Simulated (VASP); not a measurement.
# SnSe (P4/nmm) in VASP: a series of runs

The runs below take SnSe through single point, with PBE+D3(BJ).

All numbers are computed with VASP 6.6.1; they aren't measurements. Logs are shortened: lines on timing, memory, paths and dates and some standing lists are left out, and cuts for length are marked.

## 1. The cell of the first run

The typed cell holds 4 atoms: a = 4.433 Å, b = 4.433 Å, c = 5.684 Å, α = 90.00°, β = 90.00°, γ = 90.00°.

## 2. Single point, PBE+D3(BJ)

INCAR reads:

```
SYSTEM = SnSe
PREC = Accurate
ENCUT = 520
EDIFF = 1E-6
ISMEAR = 0
SIGMA = 0.03
LREAL = .FALSE.
LASPH = .TRUE.
NELM = 80
ALGO = Normal
ISIF = 2
LWAVE = .FALSE.
LCHARG = .FALSE.
GGA = PE
IVDW = 12
NBANDS = 28
```

KPOINTS reads:

```
Automatic mesh
0
G
  8 8 6
  0 0 0
```

POSCAR reads:

```
SnSe
1.0
    4.4331000000      0.0000000000      0.0000000000
    0.0000000000      4.4331000000      0.0000000000
    0.0000000000      0.0000000000      5.6845000000
Sn Se
2 2
Direct
    0.5000000000      0.0000000000      0.2500887432
    0.0000000000      0.5000000000      0.7499112568
    0.5000000000      0.0000000000      0.7499352227
    0.0000000000      0.5000000000      0.2500647773
```

Potentials or basis: VASP PAW PBE potentials, release 64 (Sn_d, Se).

Run with:

```bash
$ cat potpaw_PBE.64/Sn_d/POTCAR potpaw_PBE.64/Se/POTCAR > POTCAR
$ mpirun -np 1 vasp_std > vasp.out
```

OUTCAR:

```text
SYSTEM = SnSe
   PREC = Accurate
   ENCUT = 520
   EDIFF = 1E-6
   ISMEAR = 0
   LREAL = .FALSE.
   LASPH = .TRUE.
   NELM = 80
   ISIF = 2
   GGA = PE
   IVDW = 12
 IVDW          = 12

 ion  position               nearest neighbor table
   1  0.500  0.000  0.250-   3 2.84   3 2.84   4 3.13   4 3.13   4 3.13   4 3.13
   2  0.000  0.500  0.750-   4 2.84   4 2.84   3 3.13   3 3.13   3 3.13   3 3.13
   3  0.500  0.000  0.750-   1 2.84   1 2.84   2 3.13   2 3.13   2 3.13   2 3.13
   4  0.000  0.500  0.250-   2 2.84   2 2.84   1 3.13   1 3.13   1 3.13   1 3.13

  LATTYP: Found a simple tetragonal cell.
 ALAT       =     4.4331000000
 C/A-ratio  =     1.2822855338

  Lattice vectors:

 A1 = (   4.4331000000,   0.0000000000,   0.0000000000)
 A2 = (   0.0000000000,   4.4331000000,   0.0000000000)
 A3 = (   0.0000000000,   0.0000000000,   5.6845000000)

Analysis of symmetry for initial positions (statically):
=====================================================================
 Subroutine PRICEL returns:
 Original cell was already a primitive cell.

 Routine SETGRP: Setting up the symmetry group for a
 simple tetragonal supercell.

 Subroutine GETGRP returns: Found 16 space group operations
 (whereof  8 operations were pure point group operations)
 out of a pool of 16 trial point group operations.

The static configuration has the point symmetry D_2d.
 The point group associated with its full space group is D_4h.

Analysis of symmetry for dynamics (positions and initial velocities):
=====================================================================
 Subroutine PRICEL returns:
 Original cell was already a primitive cell.

 Routine SETGRP: Setting up the symmetry group for a
 simple tetragonal supercell.

 Subroutine GETGRP returns: Found 16 space group operations
 (whereof  8 operations were pure point group operations)
 out of a pool of 16 trial point group operations.

The dynamic configuration has the point symmetry D_2d.
 The point group associated with its full space group is D_4h.

 Subroutine INISYM returns: Found 16 space group operations
 (whereof  8 operations are pure point group operations),
 and found     1 'primitive' translations

----------------------------------------------------------------------------------------

                                     Primitive cell

  volume of cell :     111.7139

  direct lattice vectors                    reciprocal lattice vectors
     4.433100000  0.000000000  0.000000000     0.225575782  0.000000000  0.000000000
[... 93 lines left out ...]
   NSW    =      0    number of steps for IOM
   IBRION =     -1    ionic relax: 0-MD 1-quasi-New 2-CG
   NFREE  =      0    steps in history (QN), initial steepest desc. (CG)
   ISIF   =      2    stress and relaxation
   ISYM   =      2    0-nonsym 1-usesym 2-fastsym
   POTIM  = 0.5000    time-step for ionic-motion
   TEBEG  =    0.0;   TEEND  =   0.0 temperature during run
   PSTRESS=    0.0 pullay stress
   NELECT =      40.0000    total number of electrons
   NUPDOWN=      -1.0000    fix difference up-down
   EMIN   =  10.00;   EMAX   =-10.00  energy-range for DOS
   EFERMI =   0.00;   METHOD = LEGACY
   ISMEAR =     0;   SIGMA  =   0.03  broadening in eV -4-tet -1-fermi 0-gaus
   EFERMI_NEDOS =   21; number of points for ismear=-14 and -15
   IALGO  =     38    algorithm
   IMIX   =      4    mixing-type and parameters
     AMIX     =   0.40;   BMIX     =  1.00
     AMIX_MAG =   1.60;   BMIX_MAG =  1.00
  volume/ion in A,a.u.               =      27.93       188.47
  Fermi-wavevector in a.u.,A,eV,Ry     =   1.162498  2.196804 18.386950  1.351403
  Thomas-Fermi vector in A             =   2.299059
   LORBIT       =      0    0 simple, 1 ext, 2 COOP (PROOUT), +10 PAW based schemes
   GGA     = PE    functional components
   LHFCALC =     F    Hartree Fock is set to
   AEXX    =    0.0000 exact exchange contribution
   IVDW    =    12    specifies the selected vdW correction
   LEPSILON=     F    determine dielectric tensor
   LRPA    =     F    only Hartree local field effects (RPA)
 non-spin polarized calculation
 Gauss-broadening in eV      SIGMA  =   0.03
  energy-cutoff  :      520.00
  volume of cell :      111.71
 maximum number of plane-waves:      3049
 NGX is ok and might be reduce to    36

 number of electron      39.9999990 magnetization

 Free energy of the ion-electron system (eV)
  ---------------------------------------------------
  ext. energy  EPLUGINS =         0.00000000
  ---------------------------------------------------
  free energy    TOTEN  =       -16.15523124 eV

  energy without entropy =      -16.15523124  energy(sigma->0) =      -16.15523124

 E-fermi :   5.5216     XC(G=0):  -9.4760

 val. band max:        5.3883375027   @ k =   0.3750   0.1250   0.5000
 cond. band min:       5.6542600663   @ k =   0.5000   0.0000   0.3333
 fundamental gap:      0.2659225637
 Fermi energy:         5.5215986133

 k-point     1 :       0.0000    0.0000    0.0000
  band No.  band energies     occupation
      1     -16.3087      2.00000
      2     -16.3011      2.00000
      3     -16.3007      2.00000
      4     -16.2950      2.00000
      5     -16.2905      2.00000
      6     -16.2700      2.00000
[... 733 lines left out ...]
     27      11.7471      0.00000
     28      11.7471      0.00000

 [... further k-points ...]

------------------------ aborting loop because EDIFF is reached ----------------------------------------

 Edisp (eV)   -1.37830

 E8    (eV) :    -0.6212

  FORCE on cell =-STRESS in cart. coord.  units (eV):
  Direction    XX          YY          ZZ          XY          YZ          ZX
  --------------------------------------------------------------------------------------
  -------------------------------------------------------------------------------------
  Total      -3.64023    -3.64023     5.43130     0.00000    -0.00000     0.00000
  in kB     -52.20739   -52.20739    77.89460     0.00000    -0.00000     0.00000
  external pressure =       -8.84 kB  Pullay stress =        0.00 kB

 VOLUME and BASIS-vectors are now :
 -----------------------------------------------------------------------------
  energy-cutoff  :      520.00
  volume of cell :      111.71
      direct lattice vectors                 reciprocal lattice vectors
     4.433100000  0.000000000  0.000000000     0.225575782  0.000000000  0.000000000
     0.000000000  4.433100000  0.000000000     0.000000000  0.225575782  0.000000000
     0.000000000  0.000000000  5.684500000     0.000000000  0.000000000  0.175916967

 POSITION                                       TOTAL-FORCE (eV/Angst)
 -----------------------------------------------------------------------------------
      2.21655      0.00000      1.42163         0.000000     -0.000000     -0.001897
      0.00000      2.21655      4.26287         0.000000     -0.000000      0.001897
      2.21655      0.00000      4.26301         0.000000      0.000000      0.002237
      0.00000      2.21655      1.42149         0.000000     -0.000000     -0.002237
 -----------------------------------------------------------------------------------
    total drift:                                0.000000      0.000000      0.000000

  FREE ENERGIE OF THE ION-ELECTRON SYSTEM (eV)
  ---------------------------------------------------
  free  energy   TOTEN  =       -17.5335308073 eV

  energy  without entropy=      -17.5335308073  energy(sigma->0) =      -17.53353081
```

stdout:

```text
POSCAR found type information on POSCAR SnSe
 POSCAR found :  2 types and       4 ions
 scaLAPACK will be used
 LDA part: xc-table for (Slater+PW92), standard interpolation
 POSCAR, INCAR and KPOINTS ok, starting setup
 FFT: planning ... GRIDC
 FFT: planning ... GRID_SOFT
 FFT: planning ... GRID
 WAVECAR not read
 entering main loop
```

Wall time 3.4 min (1 thread of Oxide Virtual Turin-like, shared host); peak memory 0.3 GiB.

Results:

- Free energy: -17.5335 eV
- Pressure: -0.9 GPa
- Band gap on the k mesh: 0.27 eV
- Dispersion energy per atom: -0.345 eV

Forces in eV/Å, atoms in the order of the input:
```
Sn   0.000  0.000 -0.002
Sn   0.000  0.000  0.002
Se   0.000  0.000  0.002
Se   0.000  0.000 -0.002
```

Caveat: the stress differs along the axes, from -5 to 8 GPa; semilocal functionals underestimate gaps, and a narrow one can read as zero; spin-orbit coupling is left out, which moves the levels of the heavy elements.

## 3. Single point, PBE+D3(BJ)

This run uses another cell than the first one, of 28.20 Å³/atom.

INCAR reads:

```
ALGO = Normal
EDIFF = 1E-6
ENCUT = 520
GGA = PE
ISIF = 2
ISMEAR = 0
IVDW = 12
LASPH = True
LCHARG = True
LELF = True
LREAL = False
LVHAR = True
LWAVE = False
NBANDS = 28
NELM = 100
PREC = Accurate
SIGMA = 0.03
```

KPOINTS reads:

```
k-points
0
Gamma
  8 8 6
```

POSCAR reads:

```
SnSe
1.0
    4.1516000000      0.0000000000      0.0000000000
    0.0000000000      4.1516000000      0.0000000000
    0.0000000000      0.0000000000      6.5443000000
Sn Se
2 2
Direct
    0.5000000000      0.0000000000      0.2500887432
    0.0000000000      0.5000000000      0.7499112568
    0.5000000000      0.0000000000      0.7499352227
    0.0000000000      0.5000000000      0.2500647773
```

Potentials or basis: VASP PAW PBE potentials, release 64 (Sn_d, Se).

Run with:

```bash
$ cat potpaw_PBE.64/Sn_d/POTCAR potpaw_PBE.64/Se/POTCAR > POTCAR
$ mpirun -np 1 vasp_std > vasp.out
```

Wall time 3.4 min (1 thread of Oxide Virtual Turin-like, shared host); peak memory 0.29 GiB.

Results (log left out):

```
Free energy                : -17.5464 eV
Pressure                   : -1.2 GPa
Band gap on the k mesh     : 0.03 eV
Dispersion energy per atom : -0.341 eV
```

Stress tensor (GPa, compression positive):
```
 1.79  0.00  0.00
 0.00  1.79  0.00
 0.00  0.00 -7.32
```

Levels at points of the mesh, in eV from the valence-band top:
| k point | band 16 | band 17 | band 18 | band 19 | band 20 | band 21 | band 22 | band 23 | band 24 | band 25 |
| --- | --- | --- | --- | --- | --- | --- | --- | --- | --- | --- |
| (0.00, 0.00, 0.00) | -3.65 | -3.65 | -2.71 | -2.71 | -1.85 | 2.56 | 3.08 | 4.61 | 4.77 | 4.77 |
| (0.50, 0.00, 0.00) | -3.71 | -2.11 | -2.11 | -0.27 | -0.27 | 0.85 | 0.85 | 1.48 | 1.48 | 2.76 |
| (0.50, 0.50, 0.00) | -5.64 | -4.42 | -4.42 | -3.27 | -3.27 | 2.80 | 2.80 | 3.59 | 3.59 | 5.99 |
| (0.00, 0.00, 0.50) | -3.22 | -3.21 | -3.21 | -2.64 | -2.64 | 1.77 | 1.77 | 3.80 | 3.81 | 4.82 |
| (0.50, 0.00, 0.50) | -2.28 | -2.05 | -2.05 | -0.32 | -0.32 | 0.36 | 0.36 | 0.87 | 0.87 | 1.25 |
| (0.50, 0.50, 0.50) | -5.11 | -5.11 | -5.11 | -1.55 | -1.55 | 0.93 | 0.93 | 4.59 | 4.59 | 4.59 |

Caveat: the stress differs along the axes, from -7 to 2 GPa; semilocal functionals underestimate gaps, and a narrow one can read as zero; spin-orbit coupling is left out, which moves the levels of the heavy elements. A k mesh can miss the band edges.

## 4. Single point, PBE+D3(BJ)

This run uses another cell than the first one, of 28.41 Å³/atom.

INCAR reads:

```
PREC = Accurate
ENCUT = 520
EDIFF = 1E-6
ISMEAR = 0
SIGMA = 0.03
LREAL = F
LASPH = T
NELM = 80
ALGO = Normal
ISIF = 2
LWAVE = F
LCHARG = F
GGA = PE
IVDW = 12
NBANDS = 28
```

KPOINTS reads:

```
regular mesh
0
Gamma
  8 8 6
```

POSCAR reads:

```
SnSe
1.0
    4.3627000000      0.0000000000      0.0000000000
    0.0000000000      4.3627000000      0.0000000000
    0.0000000000      0.0000000000      5.9710971824
Sn Se
2 2
Direct
    0.5000000000      0.0000000000      0.2500887432
    0.0000000000      0.5000000000      0.7499112568
    0.5000000000      0.0000000000      0.7499352227
    0.0000000000      0.5000000000      0.2500647773
```

Run with:

```bash
$ cat potpaw_PBE.64/Sn_d/POTCAR potpaw_PBE.64/Se/POTCAR > POTCAR
$ mpirun -np 1 vasp_std > vasp.out
```

It took 2.3 min on 1 thread of Oxide Virtual Turin-like, shared host; peak memory 0.28 GiB.

The run converged. Its results:

* Free energy: -17.7565 eV
* Pressure: -2.8 GPa
* Band gap on the k mesh: 0.36 eV
* Dispersion energy per atom: -0.339 eV

Stress tensor (GPa, compression positive):
```
-3.98  0.00  0.00
 0.00 -3.98  0.00
 0.00  0.00 -0.36
```

Levels at points of the mesh, in eV from the valence-band top:
```csv
k point,band 16,band 17,band 18,band 19,band 20,band 21,band 22,band 23,band 24,band 25
"(0.00, 0.00, 0.00)",-3.51,-3.51,-2.30,-1.99,-1.99,3.08,3.90,3.90,4.66,5.00
"(0.50, 0.00, 0.00)",-3.90,-2.04,-2.04,-0.82,-0.82,1.15,1.15,1.72,1.72,4.48
"(0.50, 0.50, 0.00)",-5.18,-3.62,-3.62,-3.26,-3.26,3.19,3.19,4.78,4.78,5.55
"(0.00, 0.00, 0.50)",-2.83,-2.83,-2.83,-1.41,-1.40,2.05,2.05,4.02,4.02,4.08
"(0.50, 0.00, 0.50)",-1.88,-1.83,-1.83,0.00,0.00,0.44,0.44,1.17,1.17,1.35
"(0.50, 0.50, 0.50)",-4.39,-4.39,-4.39,-0.65,-0.65,1.56,1.56,4.51,4.51,4.51
```

Caveat: semilocal functionals underestimate gaps, and a narrow one can read as zero; spin-orbit coupling is left out, which moves the levels of the heavy elements. A k mesh can miss the band edges.

## 5. The runs side by side

| cell | gap on the mesh (eV) | pressure (GPa) |
| --- | --- | --- |
| a = 4.433, b = 4.433, c = 5.684 Å, 4 atoms | 0.27 | -0.9 |
| a = 4.152, b = 4.152, c = 6.544 Å, 4 atoms | 0.03 | -1.2 |
| a = 4.363, b = 4.363, c = 5.971 Å, 4 atoms | 0.36 | -2.8 |

Alike in all rows: task single point; level PBE+D3(BJ); potentials or basis VASP PAW PBE potentials, release 64 (Sn_d, Se); no spin polarisation; k mesh 8 × 8 × 6; cutoff (eV) 520; smearing gaussian 0.03 eV.

Caveats: semilocal functionals underestimate gaps, and a narrow one can read as zero; spin-orbit coupling is left out, which moves the levels of the heavy elements; the stress differs along the axes, from -5 to 8 GPa (at least some runs); the stress differs along the axes, from -7 to 2 GPa (at least some runs).

Absolute energies hang on the potentials; compare differences alone.
